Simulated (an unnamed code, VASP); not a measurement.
## One calculation of KCl, two programs

```
CELL_PARAMETERS angstrom
3.20940 3.20940 0.00000
-3.20940 3.20940 0.00000
0.00000 3.20940 3.13041
ATOMIC_POSITIONS crystal
K 0.00000 0.00000 0.00000
Cl 0.50000 0.50000 0.00000
```

Change from the starting cell: film at in-plane strain +0.02.

Alike in both runs: task single point; functional r2SCAN; k mesh 6 × 6 × 6; no spin polarisation.

```csv
,VASP,unnamed code
version,VASP 6.6.1,unnamed code
potentials or method,"VASP PAW PBE potentials, release 64 (K_sv, Cl)","PAW with the unnamed code's default frozen-core files, scalar-relativistic"
plane-wave cutoff (eV),550,500
occupations,"gaussian, width 0.01 eV",fixed
valence electrons in the cell,16,16
```

```csv
,VASP,unnamed code,unnamed code less VASP
gap on the k mesh at the Fermi level (eV),5.70,5.69,-0.004
pressure (GPa),-0.6,-0.6,+0.01
"traceless stress, the component that is largest in VASP (GPa)",0.59,0.58,-0.008
```

VASP's potentials were made for PBE, not for r2SCAN.

Run times:

|  | VASP | unnamed code |
| --- | --- | --- |
| wall time | not given | 3.9 s |
| run on | 1 core | 1 thread |
| processor | Intel Xeon 8259CL | Intel Xeon Platinum 8488C (Sapphire Rapids) |
| launch command | `mpirun -np 1 vasp_std > vasp.out` | `dft run input.yaml --threads 1 --pin off --max-ram 3072MiB --backend cpu --events-out ev --progress --plain --runs-dir out` |

Each run was timed once on a host shared with other jobs, which can slow it. A run may also have computed things that aren't shown. The unnamed code was a development build.
